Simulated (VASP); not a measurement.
# LiGe4N3: single point with PBE

LiGe4N3:

```
Li Ge N
1.0
     4.65411    0.00000    0.00000
     0.00000    4.65411    0.00000
     0.00000    0.00000    4.65411
Li Ge N
1 4 3
Cartesian
  2.3271 2.3271 2.3271
  3.6920 3.6920 0.9621
  0.9621 0.9621 0.9621
  3.6920 0.9621 3.6920
  0.9621 3.6920 3.6920
  2.3271 0.0000 2.3271
  0.0000 2.3271 2.3271
  2.3271 2.3271 0.0000
```

```yaml
Program: VASP 6.6.1
Task: single point
Functional: PBE
Potentials_or_basis: VASP PAW PBE potentials, release 64 (Li_sv, Ge_d, N)
Cutoff: 750 eV
k_mesh: 3 × 3 × 3
Occupations: gaussian, width 0.15 eV
Spin: no spin polarisation
```

```
Pressure               : -0.1 GPa
Largest force          : 0.063 eV/Å
Band gap on the k mesh : zero (filled and empty bands touch)
```

Forces in eV/Å, atoms in the order of the input:
```
Li   0.000  0.000  0.000
Ge   0.036  0.036 -0.036
Ge  -0.036 -0.036 -0.036
Ge   0.036 -0.036  0.036
Ge  -0.036  0.036  0.036
N    0.000  0.000  0.000
N    0.000  0.000  0.000
N    0.000  0.000  0.000
```

Levels at points of the mesh, in eV from the Fermi level:
| k point | band 33 | band 34 | band 35 | band 36 | band 37 | band 38 | band 39 | band 40 | band 41 | band 42 |
| --- | --- | --- | --- | --- | --- | --- | --- | --- | --- | --- |
| (0.00, 0.00, 0.00) | -3.53 | -3.53 | -1.10 | -1.10 | 0.05 | 0.05 | 0.05 | 0.71 | 2.09 | 2.09 |

Wall time 54 s on 1 thread of Intel(R) Xeon(R) Processor (Emerald Rapids) (shared host), peak memory 0.26 GiB.

Caveat: the k points lie up to 0.45 Å⁻¹ apart.
